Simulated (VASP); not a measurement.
# BeAsPt5 (P4/mmm) in VASP: single point with PBE

Aim: the single point of BeAsPt5 with PBE.

Program: VASP 6.6.1. These are calculated values, not measurements. Logs are shortened: lines on timing, memory, paths and dates and some standing lists are left out, and cuts for length are marked.

### Step 1. The cell of the first run

Symmetry: P4/mmm, No. 123, tetragonal system. Conventional cell: a = 3.819 Å, b = 3.819 Å, c = 6.890 Å, α = 90.00°, β = 90.00°, γ = 90.00°. Pt (site symmetry 2mm) has 2 As at 2.44 Å and 7 Pt at 2.70 to 3.04 Å and 2 Be at 2.71 Å within 3.2 Å. Pt (site symmetry 4/mmm) has 4 Be at 2.70 Å and 8 Pt at 2.71 Å and 2 As at 3.45 Å within 3.6 Å. As (site symmetry 4/mmm) has 8 Pt at 2.44 Å within 3.2 Å. Within 3.6 Å of Be (site symmetry 4/mmm) lie 12 Pt at 2.70 to 2.71 Å.

### Step 2. Single point, PBE

File INCAR:

```
SYSTEM = BeAsPt5
  PREC = Accurate
  ENCUT = 600
  EDIFF = 1E-6
  ISMEAR = -1
  SIGMA = 0.1
  LREAL = .FALSE.
  LASPH = .TRUE.
  NELM = 120
  ALGO = Normal
  ISIF = 2
  LWAVE = .FALSE.
  LCHARG = .FALSE.
  GGA = PE
  NBANDS = 38
  GGA_COMPAT = .FALSE.
```

File KPOINTS:

```
Automatic mesh
0
G
  9 9 5
  0 0 0
```

File POSCAR:

```
BeAsPt5
1.0
    3.8189150000      0.0000000000      0.0000000000
    0.0000000000      3.8189150000      0.0000000000
    0.0000000000      0.0000000000      6.8900390000
Pt As Be
5 1 1
Direct
    0.0000000000      0.5000000000      0.2793800000
    0.5000000000      0.0000000000      0.2793800000
    0.0000000000      0.5000000000      0.7206200000
    0.5000000000      0.0000000000      0.7206200000
    0.0000000000      0.0000000000      0.0000000000
    0.0000000000      0.0000000000      0.5000000000
    0.5000000000      0.5000000000      0.0000000000
```

Potentials or basis: VASP PAW PBE potentials, release 64 (Pt, As, Be).

Run with:

```console
$ cat potpaw_PBE.64/Pt/POTCAR potpaw_PBE.64/As/POTCAR potpaw_PBE.64/Be/POTCAR > POTCAR
$ mpirun -np 1 vasp_std > vasp.out
```

OUTCAR:

```text
SYSTEM = BeAsPt5
   PREC = Accurate
   ENCUT = 600
   EDIFF = 1E-6
   ISMEAR = -1
   LREAL = .FALSE.
   LASPH = .TRUE.
   NELM = 120
   ISIF = 2
   GGA = PE

 ion  position               nearest neighbor table
   1  0.000  0.500  0.279-   6 2.44   6 2.44   2 2.70   2 2.70   2 2.70   2 2.70   7 2.71   5 2.71
                             7 2.71   5 2.71   3 3.04
   2  0.500  0.000  0.279-   6 2.44   6 2.44   1 2.70   1 2.70   1 2.70   1 2.70   7 2.71   5 2.71
                             5 2.71   7 2.71   4 3.04
   3  0.000  0.500  0.721-   6 2.44   6 2.44   4 2.70   4 2.70   4 2.70   4 2.70   7 2.71   5 2.71
                             7 2.71   5 2.71   1 3.04
   4  0.500  0.000  0.721-   6 2.44   6 2.44   3 2.70   3 2.70   3 2.70   3 2.70   7 2.71   5 2.71
                             5 2.71   7 2.71   2 3.04
   5  0.000  0.000  0.000-   7 2.70   7 2.70   7 2.70   7 2.70   1 2.71   1 2.71   3 2.71   2 2.71
                             2 2.71   4 2.71   3 2.71   4 2.71
   6  0.000  0.000  0.500-   1 2.44   2 2.44   3 2.44   4 2.44   1 2.44   3 2.44   2 2.44   4 2.44

   7  0.500  0.500  0.000-   5 2.70   5 2.70   5 2.70   5 2.70   1 2.71   2 2.71   4 2.71   2 2.71
                             1 2.71   3 2.71   3 2.71   4 2.71

  LATTYP: Found a simple tetragonal cell.
 ALAT       =     3.8189150000
 C/A-ratio  =     1.8041875768

  Lattice vectors:

 A1 = (   3.8189150000,   0.0000000000,   0.0000000000)
 A2 = (   0.0000000000,   3.8189150000,   0.0000000000)
 A3 = (   0.0000000000,   0.0000000000,   6.8900390000)

Analysis of symmetry for initial positions (statically):
=====================================================================
 Subroutine PRICEL returns:
 Original cell was already a primitive cell.

 Routine SETGRP: Setting up the symmetry group for a
 simple tetragonal supercell.

 Subroutine GETGRP returns: Found 16 space group operations
 (whereof 16 operations were pure point group operations)
 out of a pool of 16 trial point group operations.

The static configuration has the point symmetry D_4h.

Analysis of symmetry for dynamics (positions and initial velocities):
=====================================================================
 Subroutine PRICEL returns:
 Original cell was already a primitive cell.

 Routine SETGRP: Setting up the symmetry group for a
 simple tetragonal supercell.

 Subroutine GETGRP returns: Found 16 space group operations
 (whereof 16 operations were pure point group operations)
 out of a pool of 16 trial point group operations.

The dynamic configuration has the point symmetry D_4h.

 Subroutine INISYM returns: Found 16 space group operations
 (whereof 16 operations are pure point group operations),
 and found     1 'primitive' translations

----------------------------------------------------------------------------------------

                                     Primitive cell

  volume of cell :     100.4851

  direct lattice vectors                    reciprocal lattice vectors
     3.818915000  0.000000000  0.000000000     0.261854480  0.000000000  0.000000000
     0.000000000  3.818915000  0.000000000     0.000000000  0.261854480  0.000000000
     0.000000000  0.000000000  6.890039000     0.000000000  0.000000000  0.145137059

  length of vectors
     3.818915000  3.818915000  6.890039000     0.261854480  0.261854480  0.145137059

  position of ions in fractional coordinates (direct lattice)
     0.000000000  0.500000000  0.279380000
     0.500000000  0.000000000  0.279380000
     0.000000000  0.500000000  0.720620000
     0.500000000  0.000000000  0.720620000
     0.000000000  0.000000000  0.000000000
     0.000000000  0.000000000  0.500000000
     0.500000000  0.500000000  0.000000000

  ion indices of the primitive-cell ions
   primitive index   ion index
                 1           1
                 2           2
                 3           3
                 4           4
                 5           5
                 6           6
                 7           7

----------------------------------------------------------------------------------------

 KPOINTS: Automatic mesh

Automatic generation of k-mesh.
 Grid dimensions read from file:
 generate k-points for:    9    9    5

 Generating k-lattice:

  Cartesian coordinates                     Fractional coordinates (reciprocal lattice)
     0.029094942  0.000000000  0.000000000     0.111111111  0.000000000  0.000000000
     0.000000000  0.029094942  0.000000000     0.000000000  0.111111111  0.000000000
     0.000000000  0.000000000  0.029027412     0.000000000  0.000000000  0.200000000

  Length of vectors
     0.029094942  0.029094942  0.029027412

  Shift w.r.t. Gamma in fractional coordinates (k-lattice)
     0.000000000  0.000000000  0.000000000

 Subroutine IBZKPT returns following result:
 ===========================================

 Found     45 irreducible k-points:

 Following reciprocal coordinates:
            Coordinates               Weight
  0.000000  0.000000  0.000000      1.000000
  0.111111  0.000000  0.000000      4.000000
  0.222222  0.000000  0.000000      4.000000
  0.333333  0.000000  0.000000      4.000000
  0.444444  0.000000  0.000000      4.000000
  0.111111  0.111111  0.000000      4.000000
[... 16 lines left out ...]
  0.333333  0.111111  0.200000     16.000000
  0.444444  0.111111  0.200000     16.000000
 [... further k-points ...]
   k-points           NKPTS =     45   k-points in BZ     NKDIM =     45   number of bands    NBANDS=     38
   number of dos      NEDOS =    301   number of ions     NIONS =      7
   total plane-waves  NPLWV =  57344
   dimension x,y,z NGX =    32 NGY =   32 NGZ =   56
   dimension x,y,z NGXF=    64 NGYF=   64 NGZF=  112
   ions per type =               5   1   1
   NGX,Y,Z   is equivalent  to a cutoff of  13.93, 13.93, 13.51 a.u.
   NGXF,Y,Z  is equivalent  to a cutoff of  27.86, 27.86, 27.02 a.u.
 SYSTEM =  BeAsPt5
   PREC   = accura    normal or accurate (medium, high low for compatibility)
   ISTART =      0    job   : 0-new  1-cont  2-samecut
   ICHARG =      2    charge: 1-file 2-atom 10-const
   ISPIN  =      1    spin polarized calculation?
   LNONCOLLINEAR =      F non collinear calculations
   LSORBIT =      F    spin-orbit coupling
   LASPH  =      T    aspherical Exc in radial PAW
   ENCUT  =  600.0 eV  44.10 Ry    6.64 a.u.   7.63  7.63 13.76*2*pi/ulx,y,z
   NELM   =    120;   NELMIN=  2; NELMDL= -5     # of ELM steps
   EDIFF  = 0.1E-05   stopping-criterion for ELM
   LREAL  =      F    real-space projection
   EDIFFG = 0.1E-04   stopping-criterion for IOM
   NSW    =      0    number of steps for IOM
   IBRION =     -1    ionic relax: 0-MD 1-quasi-New 2-CG
   NFREE  =      0    steps in history (QN), initial steepest desc. (CG)
   ISIF   =      2    stress and relaxation
   ISYM   =      2    0-nonsym 1-usesym 2-fastsym
   POTIM  = 0.5000    time-step for ionic-motion
   TEBEG  =    0.0;   TEEND  =   0.0 temperature during run
   PSTRESS=    0.0 pullay stress
   NELECT =      57.0000    total number of electrons
   NUPDOWN=      -1.0000    fix difference up-down
   EMIN   =  10.00;   EMAX   =-10.00  energy-range for DOS
   EFERMI =   0.00;   METHOD = LEGACY
   ISMEAR =    -1;   SIGMA  =   0.10  broadening in eV -4-tet -1-fermi 0-gaus
   EFERMI_NEDOS =   21; number of points for ismear=-14 and -15
   IALGO  =     38    algorithm
   IMIX   =      4    mixing-type and parameters
     AMIX     =   0.40;   BMIX     =  1.00
     AMIX_MAG =   1.60;   BMIX_MAG =  1.00
  volume/ion in A,a.u.               =      14.36        96.87
  Fermi-wavevector in a.u.,A,eV,Ry     =   1.355187  2.560932 24.987532  1.836532
  Thomas-Fermi vector in A             =   2.482296
   LORBIT       =      0    0 simple, 1 ext, 2 COOP (PROOUT), +10 PAW based schemes
   GGA     = PE    functional components
   LHFCALC =     F    Hartree Fock is set to
   AEXX    =    0.0000 exact exchange contribution
   IVDW    =     0    specifies the selected vdW correction
   LEPSILON=     F    determine dielectric tensor
   LRPA    =     F    only Hartree local field effects (RPA)
 non-spin polarized calculation
  energy-cutoff  :      600.00
  volume of cell :      100.49
 maximum number of plane-waves:      3379
 NGX is ok and might be reduce to    32

 number of electron      57.0000009 magnetization

 Free energy of the ion-electron system (eV)
  ---------------------------------------------------
  ext. energy  EPLUGINS =         0.00000000
  ---------------------------------------------------
  free energy    TOTEN  =       -40.20112144 eV

  energy without entropy =      -40.11418260  energy(sigma->0) =      -40.15765202

 E-fermi :  10.3604     XC(G=0): -12.7535

 val. band max:       10.3433746299   @ k =   0.2222   0.1111   0.2000
 cond. band min:      10.3692389703   @ k =   0.2222   0.2222   0.2000
 fundamental gap:      0.0258643403
 Fermi energy:        10.3603552665

 k-point     1 :       0.0000    0.0000    0.0000
  band No.  band energies     occupation
      1      -3.9563      2.00000
      2       0.9029      2.00000
      3       2.2069      2.00000
      4       3.6459      2.00000
      5       3.6614      2.00000
      6       3.6614      2.00000
[... 30 lines left out ...]
     37      16.6881      0.00000
     38      17.3351      0.00000

 k-point     2 :       0.1111    0.0000    0.0000
  band No.  band energies     occupation
      1      -3.8748      2.00000
      2       1.0540      2.00000
      3       2.2090      2.00000
      4       3.4814      2.00000
      5       3.6643      2.00000
      6       3.9015      2.00000
[... 30 lines left out ...]
     37      17.1918      0.00000
     38      17.6774      0.00000

 k-point     3 :       0.2222    0.0000    0.0000
  band No.  band energies     occupation
      1      -3.6595      2.00000
      2       1.4859      2.00000
      3       2.2044      2.00000
      4       3.5545      2.00000
      5       3.7246      2.00000
      6       4.0529      2.00000
[... 30 lines left out ...]
     37      18.3014      0.00000
[... 781 lines left out ...]
 k-point    23 :       0.3333    0.1111    0.2000
  band No.  band energies     occupation
      1      -3.3206      2.00000
      2       1.8530      2.00000
      3       2.5313      2.00000
      4       3.5692      2.00000
      5       3.8361      2.00000
      6       4.3935      2.00000
[... 30 lines left out ...]
     37      17.4197      0.00000
     38      18.1230      0.00000

 k-point    24 :       0.4444    0.1111    0.2000
  band No.  band energies     occupation
      1      -3.1485      2.00000
      2       2.3878      2.00000
      3       2.6157      2.00000
      4       3.3478      2.00000
      5       4.1529      2.00000
      6       4.4000      2.00000
[... 30 lines left out ...]
     37      17.3692      0.00000
     38      18.2890      0.00000

 [... further k-points ...]
[... 5 lines left out ...]
  --------------------------------------------------------------------------------------
  -------------------------------------------------------------------------------------
  Total       12.3875085     12.3875085     11.3085951      0.0000000     -0.0000000      0.0000000
  in kB      197.5117252    197.5117252    180.3090696      0.0000000     -0.0000000      0.0000000
  external PRESSURE =     191.7775067 kB  Pullay stress =       0.0000000 kB

 VOLUME and BASIS-vectors are now :
 -----------------------------------------------------------------------------
  energy-cutoff  :      600.00
  volume of cell :      100.49
      direct lattice vectors                 reciprocal lattice vectors
     3.818915000  0.000000000  0.000000000     0.261854480  0.000000000  0.000000000
     0.000000000  3.818915000  0.000000000     0.000000000  0.261854480  0.000000000
     0.000000000  0.000000000  6.890039000     0.000000000  0.000000000  0.145137059

 POSITION                                       TOTAL-FORCE (eV/Angst)
 -----------------------------------------------------------------------------------
      0.00000      1.90946      1.92494         0.000000     -0.000000     -0.926812
      1.90946      0.00000      1.92494        -0.000000      0.000000     -0.926812
      0.00000      1.90946      4.96510        -0.000000     -0.000000      0.926812
      1.90946      0.00000      4.96510         0.000000      0.000000      0.926812
      0.00000      0.00000      0.00000        -0.000000      0.000000      0.000000
      0.00000      0.00000      3.44502        -0.000000      0.000000      0.000000
      1.90946      1.90946      0.00000        -0.000000      0.000000      0.000000
 -----------------------------------------------------------------------------------
    total drift:                                0.000000      0.000000     -0.000000

  FREE ENERGIE OF THE ION-ELECTRON SYSTEM (eV)
  ---------------------------------------------------
  free  energy   TOTEN  =       -40.2011214358 eV

  energy  without entropy=      -40.1141826035  energy(sigma->0) =      -40.15765202
```

It took 5 min on 1 thread of Intel Xeon 8259CL, shared host; peak memory 0.32 GiB.

Results:

- Free energy: -40.2011 eV
- Pressure: 19.2 GPa
- Largest force: 0.927 eV/Å
- Band gap on the k mesh: zero (an odd number of electrons rules out a gap without spin polarisation)

Forces in eV/Å, atoms in the order of the input:
```
Pt   0.000  0.000 -0.927
Pt   0.000  0.000 -0.927
Pt   0.000  0.000  0.927
Pt   0.000  0.000  0.927
Pt   0.000  0.000  0.000
As   0.000  0.000  0.000
Be   0.000  0.000  0.000
```

Caveat: the cell stands under pressure; spin-orbit coupling is left out, which moves the levels of the heavy elements.

The gap in the log of VASP goes by the Fermi energy; the results here count the filled bands.